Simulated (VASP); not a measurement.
Runs of VASP 6.6.1 on Cu. The structure is cubic, space group Fm-3m (No. 225). The conventional cell has a = 3.615 Å, b = 3.615 Å, c = 3.615 Å, α = 90.00°, β = 90.00°, γ = 90.00°. Within 3.4 Å of Cu (site symmetry m-3m) lie 12 Cu at 2.56 Å. 

```csv
spin,fixed moment (μB),pressure (GPa),moment (μB)
collinear,1.2,(a),1.20
"collinear, zero start",0.0,-11.6,0.00
collinear,0.4,-9.7,0.40
collinear,-,-11.6,0.00
```

Alike in all rows: task single point; level LDA; potentials or basis VASP PAW LDA potentials, release 64 (Cu); cell as given; k mesh 16 × 16 × 16; cutoff (eV) 600; smearing fermi-dirac 0.05 eV.

Question: Fill in the values left out.

Answer: (a) 7.8.

Caveats: the cell stands under tension (at least some runs); the total moment is fixed, so each spin has its own Fermi level and the state may be an excited one (at least some runs); the cell stands under pressure (at least some runs); the total moment is fixed, so each spin has its own Fermi level (at least some runs).

Time and hardware: 4 timed runs behind this (LDA single point) took 26 to 72 s of wall time each, on one MPI rank of Intel Xeon 8481C. Launch command: `mpirun -np 1 vasp_std > vasp.out`. The hosts were shared with other jobs, which can slow a run.
